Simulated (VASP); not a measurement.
# HgTe (I-4m2) in VASP: single point with PBEsol

Aim: the single point of HgTe with PBEsol.

Program: VASP 6.6.1. These are calculated values, not measurements. Logs are shortened: lines on timing, memory, paths and dates and some standing lists are left out, and cuts for length are marked.

## Step 1: The cell of the first run

It takes space group I-4m2 (No. 119, tetragonal). The conventional cell has a = 4.682 Å, b = 4.682 Å, c = 6.429 Å, α = 90.00°, β = 90.00°, γ = 90.00°. Within 3.7 Å of Hg (site symmetry -4m2) lie 4 Te at 2.84 Å. Te (site symmetry -4m2) has 4 Hg at 2.84 Å within 3.7 Å.

## Step 2: Single point, PBEsol

INCAR reads:

```
SYSTEM = HgTe
ALGO = Normal ; EDIFF = 1E-6
ENCUT = 500 ; GGA = PS
GGA_COMPAT = .FALSE. ; ISIF = 2
ISMEAR = 0 ; LASPH = .TRUE.
LCHARG = .TRUE. ; LELF = .TRUE.
LREAL = .FALSE. ; LVHAR = .TRUE.
LWAVE = .FALSE. ; NBANDS = 16
NELM = 120 ; PREC = Accurate
SIGMA = 0.05
```

KPOINTS reads:

```
k-points
0
G
  6 6 6
  0 0 0
```

POSCAR reads:

```
HgTe
1.0
    0.0000000000      3.3109350000      3.2145000000
    3.3109350000      0.0000000000      3.2145000000
    3.3109350000      3.3109350000      0.0000000000
Hg Te
1 1
Direct
    0.0000000000      0.0000000000      0.0000000000
    0.2500000000      0.2500000000      0.2500000000
```

Potentials or basis: VASP PAW PBE potentials, release 64 (Hg, Te).

On the command line:

```
$ cat potpaw_PBE.64/Hg/POTCAR potpaw_PBE.64/Te/POTCAR > POTCAR
$ mpirun -np 1 vasp_std > vasp.out
```

OUTCAR:

```text
SYSTEM = HgTe
   EDIFF = 1E-6
   ENCUT = 500
   GGA = PS
   ISIF = 2
   ISMEAR = 0
   LASPH = .TRUE.
   LREAL = .FALSE.
   NELM = 120
   PREC = Accurate

 ion  position               nearest neighbor table
   1  0.000  0.000  0.000-   2 2.84   2 2.84   2 2.84   2 2.84
   2  0.250  0.250  0.250-   1 2.84   1 2.84   1 2.84   1 2.84

  LATTYP: Found a body centered tetragonal cell.
 ALAT       =     4.6823691811
 C/A-ratio  =     1.3730228761

  Lattice vectors:

 A1 = (   0.0000000000,  -3.3109350000,  -3.2145000000)
 A2 = (   0.0000000000,   3.3109350000,  -3.2145000000)
 A3 = (   3.3109350000,   0.0000000000,   3.2145000000)

Analysis of symmetry for initial positions (statically):
=====================================================================
 Subroutine PRICEL returns:
 Original cell was already a primitive cell.

 Routine SETGRP: Setting up the symmetry group for a
 body centered tetragonal supercell.

 Subroutine GETGRP returns: Found  8 space group operations
 (whereof  8 operations were pure point group operations)
 out of a pool of 16 trial point group operations.

The static configuration has the point symmetry D_2d.

Analysis of symmetry for dynamics (positions and initial velocities):
=====================================================================
 Subroutine PRICEL returns:
 Original cell was already a primitive cell.

 Routine SETGRP: Setting up the symmetry group for a
 body centered tetragonal supercell.

 Subroutine GETGRP returns: Found  8 space group operations
 (whereof  8 operations were pure point group operations)
 out of a pool of 16 trial point group operations.

The dynamic configuration has the point symmetry D_2d.

 Subroutine INISYM returns: Found  8 space group operations
 (whereof  8 operations are pure point group operations),
 and found     1 'primitive' translations

----------------------------------------------------------------------------------------

                                     Primitive cell

  volume of cell :      70.4766

  direct lattice vectors                    reciprocal lattice vectors
     0.000000000  3.310935000  3.214500000    -0.151014744  0.151014744  0.155545186
     3.310935000  0.000000000  3.214500000     0.151014744 -0.151014744  0.155545186
     3.310935000  3.310935000  0.000000000     0.151014744  0.151014744 -0.155545186

  length of vectors
     4.614683177  4.614683177  4.682369181     0.264206757  0.264206757  0.264206757

  position of ions in fractional coordinates (direct lattice)
     0.000000000  0.000000000  0.000000000
     0.250000000  0.250000000  0.250000000

  ion indices of the primitive-cell ions
   primitive index   ion index
                 1           1
                 2           2

----------------------------------------------------------------------------------------

 KPOINTS: k-points

Automatic generation of k-mesh.
 Grid dimensions read from file:
 generate k-points for:    6    6    6

 Generating k-lattice:

  Cartesian coordinates                     Fractional coordinates (reciprocal lattice)
    -0.025169124  0.025169124  0.025924198     0.166666667  0.000000000  0.000000000
     0.025169124 -0.025169124  0.025924198     0.000000000  0.166666667  0.000000000
     0.025169124  0.025169124 -0.025924198     0.000000000  0.000000000  0.166666667

  Length of vectors
     0.044034459  0.044034459  0.044034459

  Shift w.r.t. Gamma in fractional coordinates (k-lattice)
     0.000000000  0.000000000  0.000000000

 Subroutine IBZKPT returns following result:
 ===========================================

 Found     30 irreducible k-points:

 Following reciprocal coordinates:
            Coordinates               Weight
  0.000000  0.000000  0.000000      1.000000
  0.166667  0.000000  0.000000      8.000000
  0.333333 -0.000000  0.000000      8.000000
  0.500000  0.000000  0.000000      4.000000
  0.166667  0.166667  0.000000      2.000000
  0.333333  0.166667  0.000000      8.000000
[... 16 lines left out ...]
  0.333333  0.000000  0.333333      4.000000
  0.500000  0.000000  0.333333     16.000000
 [... further k-points ...]
   k-points           NKPTS =     30   k-points in BZ     NKDIM =     30   number of bands    NBANDS=     16
   number of dos      NEDOS =    301   number of ions     NIONS =      2
   total plane-waves  NPLWV =  46656
   dimension x,y,z NGX =    36 NGY =   36 NGZ =   36
   dimension x,y,z NGXF=    72 NGYF=   72 NGZF=   72
   ions per type =               1   1
   NGX,Y,Z   is equivalent  to a cutoff of  12.97, 12.97, 12.78 a.u.
   NGXF,Y,Z  is equivalent  to a cutoff of  25.94, 25.94, 25.56 a.u.
 SYSTEM =  HgTe
   PREC   = accura    normal or accurate (medium, high low for compatibility)
   ISTART =      0    job   : 0-new  1-cont  2-samecut
   ICHARG =      2    charge: 1-file 2-atom 10-const
   ISPIN  =      1    spin polarized calculation?
   LNONCOLLINEAR =      F non collinear calculations
   LSORBIT =      F    spin-orbit coupling
   LASPH  =      T    aspherical Exc in radial PAW
   ENCUT  =  500.0 eV  36.75 Ry    6.06 a.u.   8.41  8.41  8.54*2*pi/ulx,y,z
   NELM   =    120;   NELMIN=  2; NELMDL= -5     # of ELM steps
   EDIFF  = 0.1E-05   stopping-criterion for ELM
   LREAL  =      F    real-space projection
[... 7 lines left out ...]
   TEBEG  =    0.0;   TEEND  =   0.0 temperature during run
   PSTRESS=    0.0 pullay stress
   NELECT =      18.0000    total number of electrons
   NUPDOWN=      -1.0000    fix difference up-down
   EMIN   =  10.00;   EMAX   =-10.00  energy-range for DOS
   EFERMI =   0.00;   METHOD = LEGACY
   ISMEAR =     0;   SIGMA  =   0.05  broadening in eV -4-tet -1-fermi 0-gaus
   EFERMI_NEDOS =   21; number of points for ismear=-14 and -15
   IALGO  =     38    algorithm
   IMIX   =      4    mixing-type and parameters
     AMIX     =   0.40;   BMIX     =  1.00
     AMIX_MAG =   1.60;   BMIX_MAG =  1.00
  volume/ion in A,a.u.               =      35.24       237.80
  Fermi-wavevector in a.u.,A,eV,Ry     =   1.038686  1.962831 14.678886  1.078868
  Thomas-Fermi vector in A             =   2.173181
   LORBIT       =      0    0 simple, 1 ext, 2 COOP (PROOUT), +10 PAW based schemes
   GGA     = PS    functional components
   LHFCALC =     F    Hartree Fock is set to
   AEXX    =    0.0000 exact exchange contribution
   IVDW    =     0    specifies the selected vdW correction
   LEPSILON=     F    determine dielectric tensor
   LRPA    =     F    only Hartree local field effects (RPA)
 non-spin polarized calculation
 Gauss-broadening in eV      SIGMA  =   0.05
  energy-cutoff  :      500.00
  volume of cell :       70.48
 maximum number of plane-waves:      1808
 NGX is ok and might be reduce to    36

 number of electron      18.0000003 magnetization

 Free energy of the ion-electron system (eV)
  ---------------------------------------------------
  ext. energy  EPLUGINS =         0.00000000
  ---------------------------------------------------
  free energy    TOTEN  =        -4.36034563 eV

  energy without entropy =       -4.36018489  energy(sigma->0) =       -4.36026526

 E-fermi :   2.5346     XC(G=0):  -8.7408

 val. band max:        2.4823747751   @ k =   0.0000   0.0000   0.0000
 cond. band min:       2.5727562569   @ k =   0.0000   0.0000   0.0000
 fundamental gap:      0.0903814818
 Fermi energy:         2.5345560863

 k-point     1 :       0.0000    0.0000    0.0000
  band No.  band energies     occupation
      1      -9.2068      2.00000
      2      -4.5920      2.00000
      3      -4.5920      2.00000
      4      -4.5872      2.00000
      5      -4.1170      2.00000
      6      -4.0977      2.00000
[... 8 lines left out ...]
     15      11.8002      0.00000
     16      12.1394      0.00000

 k-point     2 :       0.1667    0.0000    0.0000
  band No.  band energies     occupation
      1      -9.0841      2.00000
      2      -4.5598      2.00000
      3      -4.5571      2.00000
      4      -4.5339      2.00000
      5      -4.1176      2.00000
      6      -4.1018      2.00000
[... 8 lines left out ...]
     15      10.9193      0.00000
     16      11.1186      0.00000

 k-point     3 :       0.3333   -0.0000    0.0000
  band No.  band energies     occupation
      1      -8.8212      2.00000
      2      -4.5051      2.00000
      3      -4.4960      2.00000
      4      -4.2647      2.00000
      5      -4.1040      2.00000
      6      -4.0974      2.00000
[... 8 lines left out ...]
     15      11.3212      0.00000
     16      11.3219      0.00000

 k-point     4 :       0.5000    0.0000    0.0000
  band No.  band energies     occupation
      1      -8.6802      2.00000
      2      -4.4847      2.00000
      3      -4.4715      2.00000
      4      -4.0906      2.00000
      5      -4.0876      2.00000
      6      -3.8327      2.00000
[... 8 lines left out ...]
     15      12.3638      0.00000
     16      12.5442      0.00000
[... 324 lines left out ...]
 k-point    22 :      -0.3333    0.5000    0.1667
  band No.  band energies     occupation
      1      -8.4915      2.00000
      2      -4.3855      2.00000
      3      -4.3367      2.00000
      4      -4.2227      2.00000
      5      -4.0915      2.00000
      6      -3.5777      2.00000
[... 8 lines left out ...]
     15      13.2330      0.00000
     16      13.5082      0.00000

 k-point    23 :       0.3333    0.0000    0.3333
  band No.  band energies     occupation
      1      -8.6924      2.00000
      2      -4.4524      2.00000
      3      -4.3878      2.00000
      4      -4.3527      2.00000
      5      -4.0807      2.00000
      6      -4.0593      2.00000
[... 8 lines left out ...]
     15      12.5223      0.00000
     16      13.8383      0.00000

 k-point    24 :       0.5000    0.0000    0.3333
  band No.  band energies     occupation
      1      -8.5488      2.00000
      2      -4.4193      2.00000
      3      -4.3294      2.00000
      4      -4.2618      2.00000
      5      -4.0665      2.00000
      6      -3.8119      2.00000
[... 8 lines left out ...]
     15      12.8091      0.00000
     16      13.6476      0.00000

 [... further k-points ...]

------------------------ aborting loop because EDIFF is reached ----------------------------------------

  FORCE on cell =-STRESS in cart. coord.  units (eV):
  Direction    XX          YY          ZZ          XY          YZ          ZX
  --------------------------------------------------------------------------------------
  -------------------------------------------------------------------------------------
  Total       -0.3763126     -0.3763126     -0.1917054      0.0000000      0.0000000     -0.0000000
  in kB       -8.5548933     -8.5548933     -4.3581293      0.0000000      0.0000000     -0.0000000
  external PRESSURE =      -7.1559720 kB  Pullay stress =       0.0000000 kB

 VOLUME and BASIS-vectors are now :
 -----------------------------------------------------------------------------
  energy-cutoff  :      500.00
  volume of cell :       70.48
      direct lattice vectors                 reciprocal lattice vectors
     0.000000000  3.310935000  3.214500000    -0.151014744  0.151014744  0.155545186
     3.310935000  0.000000000  3.214500000     0.151014744 -0.151014744  0.155545186
     3.310935000  3.310935000  0.000000000     0.151014744  0.151014744 -0.155545186

 POSITION                                       TOTAL-FORCE (eV/Angst)
 -----------------------------------------------------------------------------------
      0.00000      0.00000      0.00000        -0.000000     -0.000000      0.000000
      1.65547      1.65547      1.60725         0.000000      0.000000     -0.000000
 -----------------------------------------------------------------------------------
    total drift:                               -0.000000     -0.000000      0.000000

  FREE ENERGIE OF THE ION-ELECTRON SYSTEM (eV)
  ---------------------------------------------------
  free  energy   TOTEN  =        -4.3603456309 eV

  energy  without entropy=       -4.3601848851  energy(sigma->0) =       -4.36026526
```

Run time: 29 s. Hardware: 1 thread of Intel Xeon 8481C, shared host; peak memory 0.22 GiB.

Results:

| Property | Result |
| --- | --- |
| Free energy | -4.3603 eV |
| Pressure | -0.7 GPa |
| Band gap on the k mesh | 0.09 eV |

Stress tensor (GPa, compression positive):
```
-0.86  0.00  0.00
 0.00 -0.86  0.00
 0.00  0.00 -0.44
```

Caveat: the PAW data sets were made with another functional, which shifts forces and pressure a little; spin-orbit coupling is left out, which moves the levels of the heavy elements.
